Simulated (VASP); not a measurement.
# Pt (R-3m) in VASP: a series of runs

Runs on Pt. Level: r2SCAN. Tasks: single point.

All numbers are computed with VASP 6.6.1; they aren't measurements. Logs are shortened: lines on timing, memory, paths and dates and some standing lists are left out, and cuts for length are marked.

### Step 1. The cell of the first run

It takes space group R-3m (No. 166, trigonal). The conventional cell has a = 3.811 Å, b = 3.811 Å, c = 9.336 Å, α = 90.00°, β = 90.00°, γ = 120.00°. Pt (site symmetry 3m) has 4 Pt at 2.27 to 2.57 Å within 3.0 Å.

### Step 2. Single point, r2SCAN (shortest bond scaled by 1.1)

The input, POSCAR:

```
Pt
1.0
    0.0000000000      2.6951100335      2.6951100335
    2.6951100335      0.0000000000      2.6951100335
    2.6951100335      2.6951100335      0.0000000000
Pt
2
Direct
   -0.0875000000     -0.1375000000     -0.1375000000
    0.0875000000      0.1375000000      0.1375000000
```

The input, INCAR.step1:

```
PREC = Accurate
ENCUT = 550
ISMEAR = -1
SIGMA = 0.05
LREAL = F
LASPH = T
NELM = 120
NBANDS = 17
GGA = PE
ALGO = Normal
EDIFF = 1E-5
LWAVE = T
LCHARG = F
GGA_COMPAT = F
```

The input, INCAR.step2:

```
PREC = Accurate
ENCUT = 550
EDIFF = 1E-6
ISMEAR = -1
SIGMA = 0.05
LREAL = F
LASPH = T
NELM = 120
ALGO = Normal
ISIF = 2
LWAVE = F
LCHARG = F
METAGGA = R2SCAN
LMIXTAU = T
NBANDS = 17
ISTART = 1
GGA_COMPAT = F
```

The input, KPOINTS:

```
Automatic mesh
0
Gamma
  10 10 10
```

Potentials or basis: VASP PAW PBE potentials, release 64 (Pt).

Command:

```
$ cat potpaw_PBE.64/Pt/POTCAR > POTCAR
$ cp INCAR.step1 INCAR
$ mpirun -np 1 vasp_std > vasp.out
$ cp INCAR.step2 INCAR
$ mpirun -np 1 vasp_std > vasp.out
```

OUTCAR:

```text
PREC = Accurate
   ENCUT = 550
   EDIFF = 1E-6
   ISMEAR = -1
   LREAL = F
   LASPH = T
   NELM = 120
   ISIF = 2
   METAGGA = R2SCAN
   ISTART = 1

 ion  position               nearest neighbor table
   1  0.913  0.862  0.862-   2 2.27   2 2.27   2 2.27   2 2.57
   2  0.087  0.138  0.138-   1 2.27   1 2.27   1 2.27   1 2.57

  LATTYP: Found a face centered cubic cell.
 ALAT       =     5.3902200670

  Lattice vectors:

 A1 = (   0.0000000000,   2.6951100335,   2.6951100335)
 A2 = (   2.6951100335,   0.0000000000,   2.6951100335)
 A3 = (   2.6951100335,   2.6951100335,   0.0000000000)

Analysis of symmetry for initial positions (statically):
=====================================================================
 Subroutine PRICEL returns:
 Original cell was already a primitive cell.

 Routine SETGRP: Setting up the symmetry group for a
 face centered cubic supercell.

 Subroutine GETGRP returns: Found 12 space group operations
 (whereof  4 operations were pure point group operations)
 out of a pool of 48 trial point group operations.

The static configuration has the point symmetry C_2h.
 The point group associated with its full space group is D_3d.

Analysis of symmetry for dynamics (positions and initial velocities):
=====================================================================
 Subroutine PRICEL returns:
 Original cell was already a primitive cell.

 Routine SETGRP: Setting up the symmetry group for a
 face centered cubic supercell.

 Subroutine GETGRP returns: Found 12 space group operations
 (whereof  4 operations were pure point group operations)
 out of a pool of 48 trial point group operations.

The dynamic configuration has the point symmetry C_2h.
 The point group associated with its full space group is D_3d.

 Subroutine INISYM returns: Found 12 space group operations
 (whereof  4 operations are pure point group operations),
 and found     1 'primitive' translations

----------------------------------------------------------------------------------------

                                     Primitive cell

  volume of cell :      39.1525

  direct lattice vectors                    reciprocal lattice vectors
     0.000000000  2.695110033  2.695110033    -0.185521182  0.185521182  0.185521182
     2.695110033  0.000000000  2.695110033     0.185521182 -0.185521182  0.185521182
     2.695110033  2.695110033  0.000000000     0.185521182  0.185521182 -0.185521182

  length of vectors
     3.811461161  3.811461161  3.811461161     0.321332114  0.321332114  0.321332114

  position of ions in fractional coordinates (direct lattice)
     0.912500000  0.862500000  0.862500000
     0.087500000  0.137500000  0.137500000

  ion indices of the primitive-cell ions
   primitive index   ion index
                 1           1
                 2           2

----------------------------------------------------------------------------------------

 KPOINTS: Automatic mesh

Automatic generation of k-mesh.
 Grid dimensions read from file:
 generate k-points for:   10   10   10

 Generating k-lattice:

  Cartesian coordinates                     Fractional coordinates (reciprocal lattice)
    -0.018552118  0.018552118  0.018552118     0.100000000  0.000000000  0.000000000
     0.018552118 -0.018552118  0.018552118     0.000000000  0.100000000  0.000000000
     0.018552118  0.018552118 -0.018552118     0.000000000  0.000000000  0.100000000

  Length of vectors
     0.032133211  0.032133211  0.032133211

  Shift w.r.t. Gamma in fractional coordinates (k-lattice)
     0.000000000  0.000000000  0.000000000

 Subroutine IBZKPT returns following result:
 ===========================================

 Found    116 irreducible k-points:

 Following reciprocal coordinates:
            Coordinates               Weight
  0.000000  0.000000  0.000000      1.000000
  0.100000  0.000000  0.000000      2.000000
  0.000000  0.100000  0.000000      6.000000
  0.200000  0.000000  0.000000      2.000000
  0.000000  0.200000  0.000000      6.000000
  0.300000  0.000000  0.000000      2.000000
[... 16 lines left out ...]
  0.000000  0.500000  0.100000     12.000000
  0.100000  0.000000  0.500000      6.000000
 [... further k-points ...]
   k-points           NKPTS =    116   k-points in BZ     NKDIM =    116   number of bands    NBANDS=     17
   number of dos      NEDOS =    301   number of ions     NIONS =      2
   total plane-waves  NPLWV =  27000
   dimension x,y,z NGX =    30 NGY =   30 NGZ =   30
   dimension x,y,z NGXF=    60 NGYF=   60 NGZF=   60
   ions per type =               2
   NGX,Y,Z   is equivalent  to a cutoff of  13.09, 13.09, 13.09 a.u.
   NGXF,Y,Z  is equivalent  to a cutoff of  26.17, 26.17, 26.17 a.u.
 SYSTEM =  unknown system
   PREC   = accura    normal or accurate (medium, high low for compatibility)
   ISTART =      1    job   : 0-new  1-cont  2-samecut
   ICHARG =      0    charge: 1-file 2-atom 10-const
   ISPIN  =      1    spin polarized calculation?
   LNONCOLLINEAR =      F non collinear calculations
   LSORBIT =      F    spin-orbit coupling
   LASPH  =      T    aspherical Exc in radial PAW
   ENCUT  =  550.0 eV  40.42 Ry    6.36 a.u.   7.29  7.29  7.29*2*pi/ulx,y,z
   NELM   =    120;   NELMIN=  2; NELMDL=  0     # of ELM steps
   EDIFF  = 0.1E-05   stopping-criterion for ELM
   LREAL  =      F    real-space projection
   EDIFFG = 0.1E-04   stopping-criterion for IOM
   NSW    =      0    number of steps for IOM
   IBRION =     -1    ionic relax: 0-MD 1-quasi-New 2-CG
   NFREE  =      0    steps in history (QN), initial steepest desc. (CG)
   ISIF   =      2    stress and relaxation
   ISYM   =      2    0-nonsym 1-usesym 2-fastsym
   POTIM  = 0.5000    time-step for ionic-motion
   TEBEG  =    0.0;   TEEND  =   0.0 temperature during run
   PSTRESS=    0.0 pullay stress
   NELECT =      20.0000    total number of electrons
   NUPDOWN=      -1.0000    fix difference up-down
   EMIN   =  10.00;   EMAX   =-10.00  energy-range for DOS
   EFERMI =   0.00;   METHOD = LEGACY
   ISMEAR =    -1;   SIGMA  =   0.05  broadening in eV -4-tet -1-fermi 0-gaus
   EFERMI_NEDOS =   21; number of points for ismear=-14 and -15
   IALGO  =     38    algorithm
   IMIX   =      4    mixing-type and parameters
     AMIX     =   0.40;   BMIX     =  1.00
     AMIX_MAG =   1.60;   BMIX_MAG =  1.00
  volume/ion in A,a.u.               =      19.58       132.11
  Fermi-wavevector in a.u.,A,eV,Ry     =   1.308675  2.473036 23.301734  1.712629
  Thomas-Fermi vector in A             =   2.439325
   LORBIT       =      0    0 simple, 1 ext, 2 COOP (PROOUT), +10 PAW based schemes
   METAGGA = R2SCAN    functional components
   LHFCALC =     F    Hartree Fock is set to
   AEXX    =    0.0000 exact exchange contribution
   IVDW    =     0    specifies the selected vdW correction
   LEPSILON=     F    determine dielectric tensor
   LRPA    =     F    only Hartree local field effects (RPA)
 non-spin polarized calculation
  energy-cutoff  :      550.00
  volume of cell :       39.15
 maximum number of plane-waves:      1167
 NGX is ok and might be reduce to    30

 number of electron      20.0000001 magnetization

 Free energy of the ion-electron system (eV)
  ---------------------------------------------------
  ext. energy  EPLUGINS =         0.00000000
  ---------------------------------------------------
  free energy    TOTEN  =       -99.54638543 eV

  energy without entropy =      -99.51457422  energy(sigma->0) =      -99.53047982

 E-fermi :   7.6740     XC(G=0): -12.4239

 val. band max:        7.6726153404   @ k =   0.4000   0.2000   0.0000
 cond. band min:       7.6772574687   @ k =   0.0000   0.2000   0.0000
 fundamental gap:      0.0046421283
 Fermi energy:         7.6739959017

 k-point     1 :       0.0000    0.0000    0.0000
  band No.  band energies     occupation
      1      -1.2299      2.00000
      2       1.4613      2.00000
      3       1.4613      2.00000
      4       1.7729      2.00000
      5       2.0120      2.00000
      6       2.0120      2.00000
[... 9 lines left out ...]
     16      21.5051      0.00000
     17      22.1521      0.00000

 k-point     2 :       0.1000    0.0000    0.0000
  band No.  band energies     occupation
      1      -1.0781      2.00000
      2       1.4399      2.00000
      3       1.4399      2.00000
      4       1.8654      2.00000
      5       2.0829      2.00000
      6       2.0829      2.00000
[... 9 lines left out ...]
     16      20.6735      0.00000
     17      22.4716      0.00000

 k-point     3 :       0.0000    0.1000    0.0000
  band No.  band energies     occupation
      1      -1.0367      2.00000
      2       1.2687      2.00000
      3       1.3074      2.00000
      4       1.7831      2.00000
      5       2.1765      2.00000
      6       2.2051      2.00000
[... 9 lines left out ...]
     16      21.5154      0.00000
     17      22.2599      0.00000

 k-point     4 :       0.2000    0.0000    0.0000
  band No.  band energies     occupation
      1      -0.6808      2.00000
      2       1.4341      2.00000
      3       1.4341      2.00000
      4       2.1851      2.00000
      5       2.2029      2.00000
      6       2.2029      2.00000
[... 9 lines left out ...]
     16      21.2643      0.00000
     17      22.4320      0.00000

 k-point     5 :       0.0000    0.2000    0.0000
  band No.  band energies     occupation
      1      -0.4984      2.00000
      2       1.0398      2.00000
      3       1.1366      2.00000
      4       1.6401      2.00000
      5       2.3350      2.00000
      6       2.5405      2.00000
[... 9 lines left out ...]
     16      21.6623      0.00000
     17      22.0846      0.00000

 k-point     6 :       0.3000    0.0000    0.0000
  band No.  band energies     occupation
      1      -0.2048      2.00000
      2       1.4979      2.00000
      3       1.4979      2.00000
      4       2.2460      2.00000
      5       2.2460      2.00000
      6       2.7813      2.00000
[... 9 lines left out ...]
     16      21.9307      0.00000
     17      22.4240      0.00000

 k-point     7 :       0.0000    0.3000    0.0000
  band No.  band energies     occupation
      1       0.2197      2.00000
      2       0.9453      2.00000
      3       0.9739      2.00000
      4       1.6091      2.00000
      5       2.1650      2.00000
      6       2.7793      2.00000
[... 9 lines left out ...]
     16      21.6867      0.00000
     17      22.4915      0.00000

 k-point     8 :       0.4000    0.0000    0.0000
  band No.  band energies     occupation
      1       0.1609      2.00000
      2       1.6184      2.00000
      3       1.6184      2.00000
      4       2.1835      2.00000
      5       2.1835      2.00000
      6       3.2116      2.00000
[... 9 lines left out ...]
     16      22.0937      0.00000
     17      22.4470      0.00000
[... 203 lines left out ...]
      1       0.2014      2.00000
      2       1.1401      2.00000
      3       1.6845      2.00000
      4       2.2067      2.00000
      5       2.5315      2.00000
      6       3.1832      2.00000
[... 9 lines left out ...]
     16      22.5371      0.00000
     17      23.0225      0.00000

 k-point    20 :       0.0000    0.4000    0.1000
  band No.  band energies     occupation
      1       0.5516      2.00000
      2       0.7432      2.00000
      3       1.1171      2.00000
      4       1.8326      2.00000
      5       2.2085      2.00000
      6       2.8089      2.00000
[... 9 lines left out ...]
     16      22.5694      0.00000
     17      23.0799      0.00000

 k-point    21 :       0.1000    0.0000    0.4000
  band No.  band energies     occupation
      1       0.6587      2.00000
      2       0.8539      2.00000
      3       1.0864      2.00000
      4       1.5262      2.00000
      5       1.9361      2.00000
      6       2.9533      2.00000
[... 9 lines left out ...]
     16      22.6422      0.00000
     17      23.0308      0.00000

 k-point    22 :       0.5000    0.1000    0.0000
  band No.  band energies     occupation
      1       0.4118      2.00000
      2       1.3047      2.00000
      3       1.5315      2.00000
      4       2.3570      2.00000
      5       2.3955      2.00000
      6       3.2536      2.00000
[... 9 lines left out ...]
     16      22.5540      0.00000
     17      23.2085      0.00000

 k-point    23 :       0.0000    0.5000    0.1000
  band No.  band energies     occupation
      1       0.4301      2.00000
      2       1.0231      2.00000
      3       1.2416      2.00000
      4       1.7051      2.00000
      5       2.3352      2.00000
      6       2.6300      2.00000
[... 9 lines left out ...]
     16      22.2437      0.00000
     17      23.4528      0.00000

 k-point    24 :       0.1000    0.0000    0.5000
  band No.  band energies     occupation
      1       0.6566      2.00000
      2       0.9759      2.00000
      3       1.0627      2.00000
      4       1.8176      2.00000
      5       2.0327      2.00000
      6       2.7474      2.00000
[... 9 lines left out ...]
     16      22.9160      0.00000
     17      23.1400      0.00000

 [... further k-points ...]

------------------------ aborting loop because EDIFF is reached ----------------------------------------

  FORCE on cell =-STRESS in cart. coord.  units (eV):
  Direction    XX          YY          ZZ          XY          YZ          ZX
  --------------------------------------------------------------------------------------
  -------------------------------------------------------------------------------------
  Total       10.3446300     10.3446300     10.3446300      3.9750179     -3.9750179      3.9750179
  in kB      423.3173290    423.3173290    423.3173290    162.6635217   -162.6635217    162.6635217
  external PRESSURE =     423.3173290 kB  Pullay stress =       0.0000000 kB

 VOLUME and BASIS-vectors are now :
 -----------------------------------------------------------------------------
  energy-cutoff  :      550.00
  volume of cell :       39.15
      direct lattice vectors                 reciprocal lattice vectors
     0.000000000  2.695110033  2.695110033    -0.185521182  0.185521182  0.185521182
     2.695110033  0.000000000  2.695110033     0.185521182 -0.185521182  0.185521182
     2.695110033  2.695110033  0.000000000     0.185521182  0.185521182 -0.185521182

 POSITION                                       TOTAL-FORCE (eV/Angst)
 -----------------------------------------------------------------------------------
      4.64906      4.78382      4.78382         2.215663     -2.215663     -2.215663
      0.74116      0.60640      0.60640        -2.215663      2.215663      2.215663
 -----------------------------------------------------------------------------------
    total drift:                               -0.000000     -0.000000     -0.000000

  FREE ENERGIE OF THE ION-ELECTRON SYSTEM (eV)
  ---------------------------------------------------
  free  energy   TOTEN  =       -99.5463854261 eV

  energy  without entropy=      -99.5145742219  energy(sigma->0) =      -99.53047982
```

It took 7.9 min on 1 thread of Intel Xeon 8259CL, shared host; peak memory 0.22 GiB.

What came out:

```
Free energy            : -99.5464 eV
Pressure               : 42.3 GPa
Largest force          : 3.838 eV/Å
Band gap on the k mesh : zero (bands 10 and 11 overlap by 2.36 eV)
```

Forces in eV/Å, atoms in the order of the input:
```
Pt   2.216 -2.216 -2.216
Pt  -2.216  2.216  2.216
```

Levels at points of the mesh, in eV from the Fermi level:
```csv
k point,band 7,band 8,band 9,band 10,band 11,band 12,band 13,band 14
"(0.00, 0.00, 0.00)",-2.99,-2.99,-1.80,-0.13,-0.13,11.47,11.57,13.05
"(0.50, 0.00, 0.00)",-1.85,-1.69,-1.69,-1.55,-1.55,0.10,9.80,9.80
"(0.00, 0.50, 0.00)",-2.66,-2.23,-1.30,-0.27,-0.02,1.50,8.75,9.40
"(0.50, 0.50, 0.00)",-3.80,-2.40,-0.16,-0.13,1.21,1.84,4.16,4.42
```

Caveat: the cell differs from its parent crystal (shortest bond scaled by 1.1); the cell stands under pressure; the PAW data sets were made with another functional, which shifts forces and pressure a little; spin-orbit coupling is left out, which moves the levels of the heavy elements.

### Step 3. Single point, r2SCAN (shortest bond scaled by 0.88)

The input, POSCAR:

```
Pt
1.0
    0.0000000000      2.6951100335      2.6951100335
    2.6951100335      0.0000000000      2.6951100335
    2.6951100335      2.6951100335      0.0000000000
Pt
2
Direct
   -0.1700000000     -0.1100000000     -0.1100000000
    0.1700000000      0.1100000000      0.1100000000
```

The input, INCAR.step1:

```
SYSTEM = Pt
ALGO = Normal
EDIFF = 1E-5
ENCUT = 550
GGA = PE
GGA_COMPAT = .FALSE.
ISMEAR = -1
LASPH = .TRUE.
LCHARG = .FALSE.
LREAL = .FALSE.
LWAVE = .TRUE.
NBANDS = 17
NELM = 120
PREC = Accurate
SIGMA = 0.05
```

The input, INCAR.step2:

```
SYSTEM = Pt
ALGO = Normal
EDIFF = 1E-6
ENCUT = 550
GGA_COMPAT = .FALSE.
ISIF = 2
ISMEAR = -1
ISTART = 1
LASPH = .TRUE.
LCHARG = .TRUE.
LELF = .TRUE.
LMIXTAU = .TRUE.
LREAL = .FALSE.
LVHAR = .TRUE.
LWAVE = .FALSE.
METAGGA = R2SCAN
NBANDS = 17
NELM = 120
PREC = Accurate
SIGMA = 0.05
```

The input, KPOINTS:

```
k-points
0
G
  10 10 10
  0 0 0
```

Potentials or basis: VASP PAW PBE potentials, release 64 (Pt).

Command:

```
$ cat potpaw_PBE.64/Pt/POTCAR > POTCAR
$ cp INCAR.step1 INCAR
$ mpirun -np 1 vasp_std > vasp.out
$ cp INCAR.step2 INCAR
$ mpirun -np 1 vasp_std > vasp.out
```

Wall time 8 min (1 thread of Intel Xeon 8259CL, shared host); peak memory 0.22 GiB.

Results (log left out):

| Quantity | Value |
| --- | --- |
| Free energy | -98.9153 eV |
| Pressure | 48.0 GPa |
| Largest force | 9.454 eV/Å |
| Band gap on the k mesh | zero (bands 10 and 11 overlap by 1.51 eV) |

Forces in eV/Å, atoms in the order of the input:
```
Pt  -5.459  5.459  5.459
Pt   5.459 -5.459 -5.459
```

Stress tensor (GPa, compression positive):
```
 47.97 -32.76 -32.76
-32.76  47.97  32.76
-32.76  32.76  47.97
```

Levels at points of the mesh, in eV from the Fermi level:
```
           k point  band 7  band 8  band 9  band 10  band 11  band 12  band 13  band 14
(0.00, 0.00, 0.00)   -2.90   -2.68   -2.68    -0.32    -0.32    10.50    11.65    13.18
(0.50, 0.00, 0.00)   -2.49   -2.35   -2.35     0.56     0.56     1.99     8.95     8.95
(0.00, 0.50, 0.00)   -2.24   -2.17   -1.82    -1.07    -0.94     0.83     8.40    10.41
(0.50, 0.50, 0.00)   -3.78   -3.09   -0.44     0.18     1.27     1.34     3.91     4.56
```

Caveat: the cell differs from its parent crystal (shortest bond scaled by 0.88); the cell stands under pressure; the PAW data sets were made with another functional, which shifts forces and pressure a little; spin-orbit coupling is left out, which moves the levels of the heavy elements.

[end of part 1 of 2]
